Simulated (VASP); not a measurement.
# PbSe (Fm-3m) in VASP: a series of runs

PbSe is run at these levels: PBE+D3(BJ); tasks: single point.

Program: VASP 6.6.1. These are calculated values, not measurements. Logs are shortened: lines on timing, memory, paths and dates and some standing lists are left out, and cuts for length are marked.

### Step 1. The cell of the first run

The structure is cubic, space group Fm-3m (No. 225). The conventional cell has a = 6.134 Å, b = 6.134 Å, c = 6.134 Å, α = 90.00°, β = 90.00°, γ = 90.00°. Within 4.0 Å of Pb (site symmetry m-3m) lie 6 Se at 3.07 Å. Within 4.0 Å of Se (site symmetry m-3m) lie 6 Pb at 3.07 Å.

### Step 2. Single point, PBE+D3(BJ)

File INCAR:

```
ALGO = Normal
EDIFF = 1E-6
ENCUT = 500
GGA = PE
GGA_COMPAT = F
ISIF = 2
ISMEAR = 0
IVDW = 12
LASPH = T
LCHARG = T
LELF = T
LREAL = F
LVHAR = T
LWAVE = F
NBANDS = 17
NELM = 120
PREC = Accurate
SIGMA = 0.02
```

File KPOINTS:

```
k-points
0
Gamma
  10 10 10
```

File POSCAR:

```
PbSe
1.0
    0.0000000000      3.0671009744      3.0671009744
    3.0671009744      0.0000000000      3.0671009744
    3.0671009744      3.0671009744      0.0000000000
Pb Se
1 1
Direct
    0.0000000000      0.0000000000      0.0000000000
    0.5000000000      0.5000000000      0.5000000000
```

Potentials or basis: VASP PAW PBE potentials, release 64 (Pb_d, Se).

On the command line:

```sh
$ cat potpaw_PBE.64/Pb_d/POTCAR potpaw_PBE.64/Se/POTCAR > POTCAR
$ mpirun -np 1 vasp_std > vasp.out
```

OUTCAR:

```text
EDIFF = 1E-6
   ENCUT = 500
   GGA = PE
   ISIF = 2
   ISMEAR = 0
   IVDW = 12
   LASPH = T
   LREAL = F
   NELM = 120
   PREC = Accurate
 IVDW          = 12

 ion  position               nearest neighbor table
   1  0.000  0.000  0.000-   2 3.07   2 3.07   2 3.07   2 3.07   2 3.07   2 3.07
   2  0.500  0.500  0.500-   1 3.07   1 3.07   1 3.07   1 3.07   1 3.07   1 3.07

  LATTYP: Found a face centered cubic cell.
 ALAT       =     6.1342019488

  Lattice vectors:

 A1 = (   0.0000000000,   3.0671009744,   3.0671009744)
 A2 = (   3.0671009744,   0.0000000000,   3.0671009744)
 A3 = (   3.0671009744,   3.0671009744,   0.0000000000)

Analysis of symmetry for initial positions (statically):
=====================================================================
 Subroutine PRICEL returns:
 Original cell was already a primitive cell.

 Routine SETGRP: Setting up the symmetry group for a
 face centered cubic supercell.

 Subroutine GETGRP returns: Found 48 space group operations
 (whereof 48 operations were pure point group operations)
 out of a pool of 48 trial point group operations.

The static configuration has the point symmetry O_h .

Analysis of symmetry for dynamics (positions and initial velocities):
=====================================================================
 Subroutine PRICEL returns:
 Original cell was already a primitive cell.

 Routine SETGRP: Setting up the symmetry group for a
 face centered cubic supercell.

 Subroutine GETGRP returns: Found 48 space group operations
 (whereof 48 operations were pure point group operations)
 out of a pool of 48 trial point group operations.

The dynamic configuration has the point symmetry O_h .

 Subroutine INISYM returns: Found 48 space group operations
 (whereof 48 operations are pure point group operations),
 and found     1 'primitive' translations

----------------------------------------------------------------------------------------

                                     Primitive cell

  volume of cell :      57.7051

  direct lattice vectors                    reciprocal lattice vectors
     0.000000000  3.067100974  3.067100974    -0.163020391  0.163020391  0.163020391
     3.067100974  0.000000000  3.067100974     0.163020391 -0.163020391  0.163020391
     3.067100974  3.067100974  0.000000000     0.163020391  0.163020391 -0.163020391

  length of vectors
     4.337535795  4.337535795  4.337535795     0.282359600  0.282359600  0.282359600

  position of ions in fractional coordinates (direct lattice)
     0.000000000  0.000000000  0.000000000
     0.500000000  0.500000000  0.500000000

  ion indices of the primitive-cell ions
   primitive index   ion index
                 1           1
                 2           2

----------------------------------------------------------------------------------------

 KPOINTS: k-points

Automatic generation of k-mesh.
 Grid dimensions read from file:
 generate k-points for:   10   10   10

 Generating k-lattice:

  Cartesian coordinates                     Fractional coordinates (reciprocal lattice)
    -0.016302039  0.016302039  0.016302039     0.100000000  0.000000000  0.000000000
     0.016302039 -0.016302039  0.016302039     0.000000000  0.100000000  0.000000000
     0.016302039  0.016302039 -0.016302039     0.000000000  0.000000000  0.100000000

  Length of vectors
     0.028235960  0.028235960  0.028235960

  Shift w.r.t. Gamma in fractional coordinates (k-lattice)
     0.000000000  0.000000000  0.000000000

 Subroutine IBZKPT returns following result:
 ===========================================

 Found     47 irreducible k-points:

 Following reciprocal coordinates:
            Coordinates               Weight
  0.000000  0.000000  0.000000      1.000000
  0.100000  0.000000  0.000000      8.000000
  0.200000  0.000000  0.000000      8.000000
  0.300000  0.000000  0.000000      8.000000
  0.400000  0.000000  0.000000      8.000000
  0.500000  0.000000  0.000000      4.000000
[... 16 lines left out ...]
  0.300000  0.300000  0.000000      6.000000
  0.400000  0.300000  0.000000     24.000000
 [... further k-points ...]
   k-points           NKPTS =     47   k-points in BZ     NKDIM =     47   number of bands    NBANDS=     17
   number of dos      NEDOS =    301   number of ions     NIONS =      2
   total plane-waves  NPLWV =  32768
   dimension x,y,z NGX =    32 NGY =   32 NGZ =   32
   dimension x,y,z NGXF=    64 NGYF=   64 NGZF=   64
   ions per type =               1   1
   NGX,Y,Z   is equivalent  to a cutoff of  12.26, 12.26, 12.26 a.u.
   NGXF,Y,Z  is equivalent  to a cutoff of  24.53, 24.53, 24.53 a.u.
 SYSTEM =  unknown system
   PREC   = accura    normal or accurate (medium, high low for compatibility)
   ISTART =      0    job   : 0-new  1-cont  2-samecut
   ICHARG =      2    charge: 1-file 2-atom 10-const
   ISPIN  =      1    spin polarized calculation?
   LNONCOLLINEAR =      F non collinear calculations
   LSORBIT =      F    spin-orbit coupling
   LASPH  =      T    aspherical Exc in radial PAW
   ENCUT  =  500.0 eV  36.75 Ry    6.06 a.u.   7.91  7.91  7.91*2*pi/ulx,y,z
   NELM   =    120;   NELMIN=  2; NELMDL= -5     # of ELM steps
   EDIFF  = 0.1E-05   stopping-criterion for ELM
   LREAL  =      F    real-space projection
   EDIFFG = 0.1E-04   stopping-criterion for IOM
   NSW    =      0    number of steps for IOM
   IBRION =     -1    ionic relax: 0-MD 1-quasi-New 2-CG
   NFREE  =      0    steps in history (QN), initial steepest desc. (CG)
   ISIF   =      2    stress and relaxation
   ISYM   =      2    0-nonsym 1-usesym 2-fastsym
   POTIM  = 0.5000    time-step for ionic-motion
   TEBEG  =    0.0;   TEEND  =   0.0 temperature during run
   PSTRESS=    0.0 pullay stress
   NELECT =      20.0000    total number of electrons
   NUPDOWN=      -1.0000    fix difference up-down
   EMIN   =  10.00;   EMAX   =-10.00  energy-range for DOS
   EFERMI =   0.00;   METHOD = LEGACY
   ISMEAR =     0;   SIGMA  =   0.02  broadening in eV -4-tet -1-fermi 0-gaus
   EFERMI_NEDOS =   21; number of points for ismear=-14 and -15
   IALGO  =     38    algorithm
   IMIX   =      4    mixing-type and parameters
     AMIX     =   0.40;   BMIX     =  1.00
     AMIX_MAG =   1.60;   BMIX_MAG =  1.00
  volume/ion in A,a.u.               =      28.85       194.71
  Fermi-wavevector in a.u.,A,eV,Ry     =   1.149953  2.173096 17.992234  1.322392
  Thomas-Fermi vector in A             =   2.286620
   LORBIT       =      0    0 simple, 1 ext, 2 COOP (PROOUT), +10 PAW based schemes
   GGA     = PE    functional components
   LHFCALC =     F    Hartree Fock is set to
   AEXX    =    0.0000 exact exchange contribution
   IVDW    =    12    specifies the selected vdW correction
   LEPSILON=     F    determine dielectric tensor
   LRPA    =     F    only Hartree local field effects (RPA)
 non-spin polarized calculation
 Gauss-broadening in eV      SIGMA  =   0.02
  energy-cutoff  :      500.00
  volume of cell :       57.71
 maximum number of plane-waves:      1477
   NGX = 15   NGY = 15   NGZ = 15

 number of electron      19.9999998 magnetization

 Free energy of the ion-electron system (eV)
  ---------------------------------------------------
  ext. energy  EPLUGINS =         0.00000000
  ---------------------------------------------------
  free energy    TOTEN  =        -8.18275585 eV

  energy without entropy =       -8.18275585  energy(sigma->0) =       -8.18275585

 E-fermi :   5.1521     XC(G=0):  -9.5008

 val. band max:        4.9868321829   @ k =   0.5000   0.0000   0.0000
 cond. band min:       5.2988995742   @ k =   0.5000   0.0000   0.0000
 fundamental gap:      0.3120673914
 Fermi energy:         5.1521101817

 k-point     1 :       0.0000    0.0000    0.0000
  band No.  band energies     occupation
      1     -11.8355      2.00000
      2     -11.8355      2.00000
      3     -11.8355      2.00000
      4     -11.8312      2.00000
      5     -11.8312      2.00000
      6      -8.5490      2.00000
[... 9 lines left out ...]
     16      11.5209      0.00000
     17      13.1846      0.00000

 k-point     2 :       0.1000    0.0000    0.0000
  band No.  band energies     occupation
      1     -11.8351      2.00000
      2     -11.8350      2.00000
      3     -11.8350      2.00000
      4     -11.8309      2.00000
      5     -11.8309      2.00000
      6      -8.4735      2.00000
[... 9 lines left out ...]
     16      11.7472      0.00000
     17      13.9581      0.00000

 k-point     3 :       0.2000    0.0000    0.0000
  band No.  band energies     occupation
      1     -11.8403      2.00000
      2     -11.8403      2.00000
      3     -11.8343      2.00000
      4     -11.8235      2.00000
      5     -11.8235      2.00000
      6      -8.2589      2.00000
[... 9 lines left out ...]
     16      12.3215      0.00000
     17      15.3899      0.00000

 k-point     4 :       0.3000    0.0000    0.0000
  band No.  band energies     occupation
      1     -11.8475      2.00000
      2     -11.8475      2.00000
      3     -11.8333      2.00000
      4     -11.8137      2.00000
      5     -11.8137      2.00000
      6      -7.9475      2.00000
[... 9 lines left out ...]
     16      13.1940      0.00000
     17      16.7446      0.00000
[... 343 lines left out ...]
      1     -11.8534      2.00000
      2     -11.8457      2.00000
      3     -11.8306      2.00000
      4     -11.8196      2.00000
      5     -11.8125      2.00000
      6      -7.8352      2.00000
[... 9 lines left out ...]
     16      14.5183      0.00000
     17      15.1397      0.00000

 k-point    23 :       0.3000    0.3000    0.0000
  band No.  band energies     occupation
      1     -11.8985      2.00000
      2     -11.8470      2.00000
      3     -11.8190      2.00000
      4     -11.8076      2.00000
      5     -11.8076      2.00000
      6      -7.7240      2.00000
[... 9 lines left out ...]
     16      15.0154      0.00000
     17      15.5242      0.00000

 k-point    24 :       0.4000    0.3000    0.0000
  band No.  band energies     occupation
      1     -11.9149      2.00000
      2     -11.8469      2.00000
      3     -11.8205      2.00000
      4     -11.8029      2.00000
      5     -11.8003      2.00000
      6      -7.4812      2.00000
[... 9 lines left out ...]
     16      15.7096      0.00000
     17      16.4378      0.00000

 [... further k-points ...]

------------------------ aborting loop because EDIFF is reached ----------------------------------------

 Edisp (eV)   -0.73183

 E8    (eV) :    -0.3415

  FORCE on cell =-STRESS in cart. coord.  units (eV):
  Direction    XX          YY          ZZ          XY          YZ          ZX
  --------------------------------------------------------------------------------------
  -------------------------------------------------------------------------------------
  Total      -0.00712    -0.00712    -0.00712     0.00000     0.00000    -0.00000
  in kB      -0.19763    -0.19763    -0.19763     0.00000     0.00000    -0.00000
  external pressure =       -0.20 kB  Pullay stress =        0.00 kB

 VOLUME and BASIS-vectors are now :
 -----------------------------------------------------------------------------
  energy-cutoff  :      500.00
  volume of cell :       57.71
      direct lattice vectors                 reciprocal lattice vectors
     0.000000000  3.067100974  3.067100974    -0.163020391  0.163020391  0.163020391
     3.067100974  0.000000000  3.067100974     0.163020391 -0.163020391  0.163020391
     3.067100974  3.067100974  0.000000000     0.163020391  0.163020391 -0.163020391

 POSITION                                       TOTAL-FORCE (eV/Angst)
 -----------------------------------------------------------------------------------
      0.00000      0.00000      0.00000        -0.000000     -0.000000     -0.000000
      3.06710      3.06710      3.06710         0.000000      0.000000      0.000000
 -----------------------------------------------------------------------------------
    total drift:                                0.000000     -0.000000     -0.000000

  FREE ENERGIE OF THE ION-ELECTRON SYSTEM (eV)
  ---------------------------------------------------
  free  energy   TOTEN  =        -8.9145891821 eV

  energy  without entropy=       -8.9145891821  energy(sigma->0) =       -8.91458918
```

It took 38 s on 1 thread of Intel Xeon 8481C, shared host; peak memory 0.21 GiB.

Results:

```
Free energy                : -8.9146 eV
Pressure                   : 0.0 GPa
Band gap on the k mesh     : 0.31 eV
Dispersion energy per atom : -0.366 eV
```

Levels at points of the mesh, in eV from the valence-band top:
```tsv
k point	band 6	band 7	band 8	band 9	band 10	band 11	band 12	band 13	band 14	band 15
(0.00, 0.00, 0.00)	-13.54	-6.31	-1.84	-1.84	-1.84	4.70	4.70	4.70	6.53	6.53
(0.50, 0.00, 0.00)	-12.48	-8.76	-1.44	-1.44	0.00	0.31	1.72	1.72	8.55	10.16
(0.50, 0.50, 0.00)	-12.12	-7.37	-4.93	-3.19	-3.19	3.73	5.59	5.59	6.03	11.28
```

Caveat: spin-orbit coupling is left out, which moves the levels of the heavy elements. A k mesh can miss the band edges.

[end of part 1 of 2]
